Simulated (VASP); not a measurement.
# In7CoAs8 (F-43m) in VASP: single point with PBEsol+U

Aim: the single point of In7CoAs8 with PBEsol+U.

Everything below comes from runs of VASP 6.6.1. Logs are shortened: lines on timing, memory, paths and dates and some standing lists are left out, and cuts for length are marked.

## Step 1: The cell of the first run

It takes space group F-43m (No. 216, cubic). The conventional cell has a = 12.116 Å, b = 12.116 Å, c = 12.116 Å, α = 90.00°, β = 90.00°, γ = 90.00°. Co (site symmetry -43m) has 4 As at 2.46 Å within 3.2 Å. Within 3.5 Å of In (site symmetry 2mm) lie 4 As at 2.64 to 2.66 Å. Within 3.5 Å of In (site symmetry -43m) lie 4 As at 2.63 Å. As (site symmetry 3m) has 1 Co at 2.46 Å and 3 In at 2.66 Å within 3.2 Å. As (site symmetry 3m) has 4 In at 2.63 to 2.64 Å within 3.5 Å.

## Step 2: Single point, PBEsol+U, collinear spin

Input file INCAR:

```
PREC     = Accurate       # precision mode
ENCUT    = 520            # plane-wave cutoff, eV
EDIFF    = 1E-6           # SCF threshold, eV
ISMEAR   = 0              # smearing method
SIGMA    = 0.05           # smearing width, eV
LREAL    = Auto         
LASPH    = True           # aspherical terms in the spheres
NELM     = 150            # most SCF steps
ALGO     = Normal         # electronic algorithm
ISIF     = 2              # what is computed and relaxed
LWAVE    = False          # write WAVECAR
LCHARG   = False          # write CHGCAR
ISPIN    = 2              # spin polarisation
MAGMOM   = 2.73 0 0 0 0 0 0 0 -0.05 -0.05 -0.05 -0.04 -0.05 -0.04 -0.04 -0.04 # initial moments
LORBIT   = 11             # projections on sites
LMAXMIX  = 4              # l up to which the mixer works
LDAU     = True           # DFT+U
LDAUTYPE = 2            
LDAUL    = 2 -1 -1        # shell
LDAUU    = 6 0 0          # U, eV
LDAUJ    = 0 0 0        
LDAUPRINT= 1            
GGA      = PS             # functional
NBANDS   = 88             # bands
```

Input file KPOINTS:

```
regular mesh
0
Gamma
  3 3 3
```

Input file POSCAR:

```
In7CoAs8
1.0
    0.0000000000      6.0580000000      6.0580000000
    6.0580000000      0.0000000000      6.0580000000
    6.0580000000      6.0580000000      0.0000000000
Co In As
1 7 8
Direct
    0.0000000000      0.0000000000      1.0000000000
    0.0033947217      0.0033947217      0.4966052783
    0.0033947217      0.4966052783      0.0033947217
    0.0033947217      0.4966052783      0.4966052783
    0.4966052783      0.0033947217      0.0033947217
    0.4966052783      0.0033947217      0.4966052783
    0.4966052783      0.4966052783      0.0033947217
    0.5000000000      0.5000000000      0.5000000000
    0.1172760432      0.1172760432      0.1172760432
    0.1172760432      0.1172760432      0.6481718705
    0.1172760432      0.6481718705      0.1172760432
    0.1236636802      0.6254454399      0.6254454399
    0.6481718705      0.1172760432      0.1172760432
    0.6254454399      0.1236636802      0.6254454399
    0.6254454399      0.6254454399      0.1236636802
    0.6254454399      0.6254454399      0.6254454399
```

Potentials or basis: VASP PAW PBE potentials, release 64 (Co, In_d, As).

On the command line:

```
$ cat potpaw_PBE.64/Co/POTCAR potpaw_PBE.64/In_d/POTCAR potpaw_PBE.64/As/POTCAR > POTCAR
$ mpirun -np 1 vasp_std > vasp.out
```

OUTCAR:

```text
PREC = Accurate
   ENCUT = 520
   EDIFF = 1E-6
   ISMEAR = 0
   LREAL = Auto
   LASPH = True
   NELM = 150
   ISIF = 2
   ISPIN = 2
   LORBIT = 11
   GGA = PS

 ion  position               nearest neighbor table
   1  0.000  0.000  0.000-  10 2.46  11 2.46  13 2.46   9 2.46
   2  0.003  0.003  0.497-  12 2.64  14 2.64   9 2.66  10 2.66
   3  0.003  0.497  0.003-  12 2.64  15 2.64   9 2.66  11 2.66
   4  0.003  0.497  0.497-  12 2.64  16 2.64  10 2.66  11 2.66
   5  0.497  0.003  0.003-  14 2.64  15 2.64   9 2.66  13 2.66
   6  0.497  0.003  0.497-  14 2.64  16 2.64  10 2.66  13 2.66
[... 8 lines left out ...]
  15  0.625  0.625  0.124-   8 2.63   7 2.64   3 2.64   5 2.64
  16  0.625  0.625  0.625-   8 2.63   6 2.64   7 2.64   4 2.64

  LATTYP: Found a face centered cubic cell.
 ALAT       =    12.1160000000

  Lattice vectors:

 A1 = (   0.0000000000,   6.0580000000,   6.0580000000)
 A2 = (   6.0580000000,   0.0000000000,   6.0580000000)
 A3 = (   6.0580000000,   6.0580000000,   0.0000000000)

Analysis of symmetry for initial positions (statically):
=====================================================================
 Subroutine PRICEL returns:
 Original cell was already a primitive cell.

 Routine SETGRP: Setting up the symmetry group for a
 face centered cubic supercell.

 Subroutine GETGRP returns: Found 24 space group operations
 (whereof 24 operations were pure point group operations)
 out of a pool of 48 trial point group operations.

The static configuration has the point symmetry T_d .

Analysis of symmetry for dynamics (positions and initial velocities):
=====================================================================
 Subroutine PRICEL returns:
 Original cell was already a primitive cell.

 Routine SETGRP: Setting up the symmetry group for a
 face centered cubic supercell.

 Subroutine GETGRP returns: Found 24 space group operations
 (whereof 24 operations were pure point group operations)
 out of a pool of 48 trial point group operations.

The dynamic configuration has the point symmetry T_d .

Analysis of structural, dynamic, and magnetic symmetry:
=====================================================================
 Subroutine PRICEL returns:
 Original cell was already a primitive cell.

 Routine SETGRP: Setting up the symmetry group for a
 face centered cubic supercell.

 Subroutine GETGRP returns: Found 24 space group operations
 (whereof 24 operations were pure point group operations)
 out of a pool of 48 trial point group operations.

The overall configuration has the point symmetry T_d .

 Subroutine INISYM returns: Found 24 space group operations
 (whereof 24 operations are pure point group operations),
 and found     1 'primitive' translations

----------------------------------------------------------------------------------------

                                     Primitive cell

  volume of cell :     444.6495

  direct lattice vectors                    reciprocal lattice vectors
     0.000000000  6.058000000  6.058000000    -0.082535490  0.082535490  0.082535490
     6.058000000  0.000000000  6.058000000     0.082535490 -0.082535490  0.082535490
     6.058000000  6.058000000  0.000000000     0.082535490  0.082535490 -0.082535490

  length of vectors
     8.567305761  8.567305761  8.567305761     0.142955663  0.142955663  0.142955663

  position of ions in fractional coordinates (direct lattice)
     0.000000000  0.000000000  0.000000000
     0.003394722  0.003394722  0.496605278
     0.003394722  0.496605278  0.003394722
     0.003394722  0.496605278  0.496605278
     0.496605278  0.003394722  0.003394722
     0.496605278  0.003394722  0.496605278
[... 8 lines left out ...]
     0.625445440  0.625445440  0.123663680
     0.625445440  0.625445440  0.625445440

  ion indices of the primitive-cell ions
   primitive index   ion index
                 1           1
                 2           2
                 3           3
                 4           4
                 5           5
                 6           6
[... 77 lines left out ...]
   EFERMI_NEDOS =   21; number of points for ismear=-14 and -15
   IALGO  =     38    algorithm
   IMIX   =      4    mixing-type and parameters
     AMIX     =   0.40;   BMIX     =  1.00
     AMIX_MAG =   1.60;   BMIX_MAG =  1.00
  volume/ion in A,a.u.               =      27.79       187.54
  Fermi-wavevector in a.u.,A,eV,Ry     =   1.113726  2.104636 16.876462  1.240385
  Thomas-Fermi vector in A             =   2.250313
   LORBIT       =     11    0 simple, 1 ext, 2 COOP (PROOUT), +10 PAW based schemes
 LDA+U is selected, type is set to LDAUTYPE =  2
   angular momentum for each species LDAUL =     2   -1   -1
   U (eV)           for each species LDAUU =   6.0  0.0  0.0
   J (eV)           for each species LDAUJ =   0.0  0.0  0.0
   GGA     = PS    functional components
   LHFCALC =     F    Hartree Fock is set to
   AEXX    =    0.0000 exact exchange contribution
   IVDW    =     0    specifies the selected vdW correction
   LEPSILON=     F    determine dielectric tensor
   LRPA    =     F    only Hartree local field effects (RPA)
 spin polarized calculation
 Gauss-broadening in eV      SIGMA  =   0.05
  energy-cutoff  :      520.00
  volume of cell :      444.65
 maximum number of plane-waves:     12039
   NGX = 31   NGY = 31   NGZ = 31

atom =   1  type =  1  l = 2

 onsite density matrix

spin component  1

  0.9650  0.0000 -0.0000 -0.0000  0.0000
  0.0000  0.9650  0.0000 -0.0000 -0.0000
 -0.0000  0.0000  0.9576 -0.0000 -0.0000
 -0.0000 -0.0000 -0.0000  0.9650  0.0000
  0.0000 -0.0000 -0.0000  0.0000  0.9576

spin component  2

  0.1329 -0.0000  0.0000  0.0000 -0.0000
 -0.0000  0.1329 -0.0000  0.0000 -0.0000
  0.0000 -0.0000  0.9469  0.0000  0.0000
  0.0000  0.0000  0.0000  0.1329  0.0000
 -0.0000 -0.0000  0.0000  0.0000  0.9469

 occupancies and eigenvectors

  o =  0.1329  v =  0.0000  0.0000  0.0000  0.0000  0.0000  0.0000  0.1100 -0.0000  0.9939  0.0000      0.0000  0.0000  0.0000  0.0000  0.0000  0.0000  0.0000  0.0000  0.0000  0.0000
  o =  0.1329  v =  0.0000  0.0000  0.0000  0.0000  0.0000  0.0000 -0.9939 -0.0000  0.1100 -0.0000      0.0000  0.0000  0.0000  0.0000  0.0000  0.0000  0.0000  0.0000  0.0000  0.0000
  o =  0.1329  v =  0.0000  0.0000  0.0000  0.0000  0.0000  1.0000  0.0000  0.0000  0.0000  0.0000      0.0000  0.0000  0.0000  0.0000  0.0000  0.0000  0.0000  0.0000  0.0000  0.0000
  o =  0.9469  v =  0.0000  0.0000  0.0000  0.0000  0.0000  0.0000 -0.0000  1.0000  0.0000 -0.0043      0.0000  0.0000  0.0000  0.0000  0.0000  0.0000  0.0000  0.0000  0.0000  0.0000
  o =  0.9469  v =  0.0000  0.0000  0.0000  0.0000  0.0000  0.0000 -0.0000  0.0043 -0.0000  1.0000      0.0000  0.0000  0.0000  0.0000  0.0000  0.0000  0.0000  0.0000  0.0000  0.0000
  o =  0.9576  v =  0.0000 -0.0000  1.0000  0.0000 -0.0017  0.0000  0.0000  0.0000  0.0000  0.0000      0.0000  0.0000  0.0000  0.0000  0.0000  0.0000  0.0000  0.0000  0.0000  0.0000
  o =  0.9576  v =  0.0000  0.0000  0.0017  0.0000  1.0000  0.0000  0.0000  0.0000  0.0000  0.0000      0.0000  0.0000  0.0000  0.0000  0.0000  0.0000  0.0000  0.0000  0.0000  0.0000
  o =  0.9650  v =  1.0000  0.0000  0.0000  0.0000  0.0000  0.0000  0.0000  0.0000  0.0000  0.0000      0.0000  0.0000  0.0000  0.0000  0.0000  0.0000  0.0000  0.0000  0.0000  0.0000
  o =  0.9650  v =  0.0000 -0.8875 -0.0000 -0.4608  0.0000  0.0000  0.0000  0.0000  0.0000  0.0000      0.0000  0.0000  0.0000  0.0000  0.0000  0.0000  0.0000  0.0000  0.0000  0.0000
  o =  0.9650  v =  0.0000 -0.4608 -0.0000  0.8875  0.0000  0.0000  0.0000  0.0000  0.0000  0.0000      0.0000  0.0000  0.0000  0.0000  0.0000  0.0000  0.0000  0.0000  0.0000  0.0000

 number of electron     140.0000028 magnetization       2.0645807

 Free energy of the ion-electron system (eV)
  ---------------------------------------------------
  ext. energy  EPLUGINS =         0.00000000
  ---------------------------------------------------
  free energy    TOTEN  =       -67.69061562 eV

  energy without entropy =      -67.68321766  energy(sigma->0) =      -67.68691664

 E-fermi :   3.7799     XC(G=0):  -9.1987

 val. band max:        3.7589678008   @ k =   0.0000   0.0000   0.0000
 cond. band min:       3.7885778564   @ k =  -0.3333   0.3333   0.0000
 fundamental gap:      0.0296100556
 Fermi energy:         3.7798556944

 spin component 1

 k-point     1 :       0.0000    0.0000    0.0000
  band No.  band energies     occupation
      1     -10.4362      1.00000
      2     -10.4362      1.00000
      3     -10.4362      1.00000
      4     -10.3924      1.00000
      5     -10.3342      1.00000
      6     -10.3342      1.00000
[... 329 lines left out ...]
     81       7.5332      0.00000
     82       7.5443      0.00000
 Fermi energy:         3.7798556944

 spin component 2

 k-point     1 :       0.0000    0.0000    0.0000
  band No.  band energies     occupation
      1     -10.4417      1.00000
      2     -10.4417      1.00000
      3     -10.4417      1.00000
      4     -10.3986      1.00000
      5     -10.3380      1.00000
      6     -10.3380      1.00000
[... 329 lines left out ...]
     81       7.5466      0.00000
     82       7.5873      0.00000
 [bands above 82 left out]

------------------------ aborting loop because EDIFF is reached ----------------------------------------

  FORCE on cell =-STRESS in cart. coord.  units (eV):
  Direction    XX          YY          ZZ          XY          YZ          ZX
  --------------------------------------------------------------------------------------
  -------------------------------------------------------------------------------------
  Total       -2.7360875     -2.7360875     -2.7360875      0.0000000      0.0000000      0.0000000
  in kB       -9.8587704     -9.8587704     -9.8587704      0.0000000      0.0000000      0.0000000
  external PRESSURE =      -9.8587704 kB  Pullay stress =       0.0000000 kB

 VOLUME and BASIS-vectors are now :
 -----------------------------------------------------------------------------
  energy-cutoff  :      520.00
  volume of cell :      444.65
      direct lattice vectors                 reciprocal lattice vectors
     0.000000000  6.058000000  6.058000000    -0.082535490  0.082535490  0.082535490
     6.058000000  0.000000000  6.058000000     0.082535490 -0.082535490  0.082535490
     6.058000000  6.058000000  0.000000000     0.082535490  0.082535490 -0.082535490

 POSITION                                       TOTAL-FORCE (eV/Angst)
 -----------------------------------------------------------------------------------
      0.00000      0.00000      0.00000        -0.000000     -0.000000     -0.000000
      3.02900      3.02900      0.04113        -0.000000     -0.000000      0.106158
      3.02900      0.04113      3.02900        -0.000000      0.106158     -0.000000
      6.01687      3.02900      3.02900        -0.106158     -0.000000     -0.000000
      0.04113      3.02900      3.02900         0.106158     -0.000000     -0.000000
      3.02900      6.01687      3.02900        -0.000000     -0.106158     -0.000000
[... 8 lines left out ...]
      4.53810      4.53810      7.57790        -0.014525     -0.014525      0.014525
      7.57790      7.57790      7.57790         0.014525      0.014525      0.014525
 -----------------------------------------------------------------------------------
    total drift:                                0.000001      0.000001      0.000001

  FREE ENERGIE OF THE ION-ELECTRON SYSTEM (eV)
  ---------------------------------------------------
  free  energy   TOTEN  =       -67.6906156213 eV

  energy  without entropy=      -67.6832176637  energy(sigma->0) =      -67.68691664

 total charge

# of ion       s       p       d       tot
------------------------------------------
    1        0.420   0.380   7.085   7.885
    2        0.849   0.703   9.882  11.434
    3        0.849   0.703   9.882  11.434
    4        0.849   0.703   9.882  11.434
    5        0.849   0.703   9.882  11.434
    6        0.849   0.703   9.882  11.434
[... 8 lines left out ...]
   15        1.226   1.541   0.021   2.788
   16        1.226   1.541   0.021   2.788
--------------------------------------------------
tot         16.185  17.580  76.432 110.197

 magnetization (x)

# of ion       s       p       d       tot
------------------------------------------
    1        0.027   0.036   2.513   2.576
    2        0.005  -0.003  -0.004  -0.002
    3        0.005  -0.003  -0.004  -0.002
    4        0.005  -0.003  -0.004  -0.002
    5        0.005  -0.003  -0.004  -0.002
    6        0.005  -0.003  -0.004  -0.002
[... 8 lines left out ...]
   15       -0.000  -0.036  -0.000  -0.037
   16       -0.000  -0.036  -0.000  -0.037
--------------------------------------------------
tot          0.070  -0.355   2.492   2.207
```

Wall time 16 min (1 thread of Intel Xeon Platinum 8259CL at 2.50GHz (Skylake/Cascade Lake), shared host); peak memory 0.88 GiB.

Results:

| Item | Value |
| --- | --- |
| Free energy | -67.6906 eV |
| Pressure | -1.0 GPa |
| Largest force | 0.230 eV/Å |
| Net moment | 2.06 μB per cell |
| Site moments | Co +2.58; In -0.00, -0.01 (each value once); As -0.05, -0.04 (each value once) μB |
| Valence electrons inside the program's atomic spheres | Co 7.88; In 11.43, 11.46 (each value once); As 2.77, 2.79 (each value once) |

Forces in eV/Å, atoms in the order of the input:
```
Co   0.000  0.000  0.000
In   0.000  0.000  0.106
In   0.000  0.106  0.000
In  -0.106  0.000  0.000
In   0.106  0.000  0.000
In   0.000 -0.106  0.000
In   0.000  0.000 -0.106
In   0.000  0.000  0.000
As   0.133  0.133  0.133
As  -0.133 -0.133  0.133
As  -0.133  0.133 -0.133
As   0.015 -0.015 -0.015
As   0.133 -0.133 -0.133
As  -0.015  0.015 -0.015
As  -0.015 -0.015  0.015
As   0.015  0.015  0.015
```

Eigenvalues of the final occupation matrices:
```
    site  spin  trace               eigenvalues
site 1 d     1   4.81  0.96 0.96 0.96 0.96 0.96
site 1 d     2   2.29  0.13 0.13 0.13 0.95 0.95
```

Caveat: the PAW data sets were made with another functional, which shifts forces and pressure a little; spin-orbit coupling is left out, which moves the levels of the heavy elements; a cell with one magnetic atom can't hold antiferromagnetic order, which such compounds often take; the U is typed as a test and isn't derived for this compound.
